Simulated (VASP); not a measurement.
A run of VASP 6.6.1:

Contents of INCAR:

```
PREC = Accurate
ENCUT = 520
EDIFF = 1E-6
ISMEAR = 0
SIGMA = 0.1
LREAL = F
LASPH = T
NELM = 60
ALGO = Fast
ISIF = 2
LWAVE = F
LCHARG = F
LDIPOL = T
IDIPOL = 3
DIPOL = 0.5 0.5 0.353
GGA = PE
IBRION = 2
NSW = 36
EDIFFG = -0.025
```

The input KPOINTS:

```
regular mesh
0
Gamma
  9 9 1
```

The input POSCAR:

```
Ti3C
1.0
    2.9075446952      0.0000000000      0.0000000000
    0.0000000000      2.9075446952      0.0000000000
    0.0000000000      0.0000000000     19.3059824261
Ti C
3 1
Selective dynamics
Direct
    0.5000000000      0.5000000000      0.2071896634  F F F
    0.0000000000      0.0000000000      0.3057583540  F F F
    0.5000000000      0.5000000000      0.4043297178  F F F
    0.6666666667      0.6666666667      0.4963562397  F F T
```

Potentials or basis: VASP PAW PBE potentials, release 64 (Ti_sv, C).

The run is started by

```console
$ cat potpaw_PBE.64/Ti_sv/POTCAR potpaw_PBE.64/C/POTCAR > POTCAR
$ mpirun -np 1 vasp_std > vasp.out
```

Hardware: 1 thread of Oxide Virtual Turin-like Processor, on a shared host.

Q: How long does it take, and how much memory?

A: Run time: 19 min on 1 thread of Oxide Virtual Turin-like Processor, with other jobs on the host, peak memory 0.3 GiB. Counts: scf iterations 102, k points 25, ion steps 4.
